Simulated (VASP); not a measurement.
Write the native input for VASP 6.6.1 that does the following.

* Task: single point
* Functional: PBE
* Potentials or basis: VASP PAW PBE potentials, release 64 (Ti_sv, Ge_d)
* Cutoff: 500 eV
* k mesh: 4 × 4 × 4
* Occupations: gaussian, width 0.2 eV
* Spin: no spin polarisation
* Dipole correction: no
* Further INCAR settings: ALGO = Normal; EDIFF = 1e-06; NBANDS = 52

The structure of Ti6Ge lies in POSCAR:

```
Ti6Ge
1.0
   -3.3493911059      3.3493911059      3.3526719084
    3.3493911059     -3.3493911059      3.3526719084
    3.3493911059      3.3493911059     -3.3526719084
Ti Ge
6 1
Direct
    0.0000000000      0.6473049249      0.6473049249
    0.0000000000      0.3526950751      0.3526950751
    0.6472109992      0.6472109992      0.0000000000
    0.3527890008      0.3527890008      0.0000000000
    0.6473049249      0.0000000000      0.6473049249
    0.3526950751      0.0000000000      0.3526950751
    0.0000000000      0.0000000000      0.0000000000
```

The cell was generated, and may not be a known phase.

These files were run (other wordings do the same):

INCAR

```
SYSTEM = Ti6Ge
PREC = Accurate ; ENCUT = 500
EDIFF = 1E-6 ; ISMEAR = 0
SIGMA = 0.2 ; LREAL = .False.
LASPH = .True. ; NELM = 120
ALGO = Normal ; ISIF = 2
LWAVE = .False. ; LCHARG = .False.
GGA = PE ; NBANDS = 52
GGA_COMPAT = .False.
```

KPOINTS

```
Automatic mesh
0
Gamma
  4 4 4
  0 0 0
```

Potentials or basis: VASP PAW PBE potentials, release 64 (Ti_sv, Ge_d).

Run with:

```bash
$ cat potpaw_PBE.64/Ti_sv/POTCAR potpaw_PBE.64/Ge_d/POTCAR > POTCAR
$ mpirun -np 1 vasp_std > vasp.out
```

Results of the run:

| Item | Value |
| --- | --- |
| Pressure | 1.2 GPa |
| Largest force | 0.490 eV/Å |
| Band gap on the k mesh | zero (bands 43 and 44 overlap by 0.05 eV) |

Caveat: atoms lie so close that the PAW spheres overlap strongly, which falsifies energies and pressures.

It took 2.4 min on 1 thread of Intel(R) Xeon(R) Processor (Emerald Rapids), with other jobs on the host, peak memory 0.29 GiB.
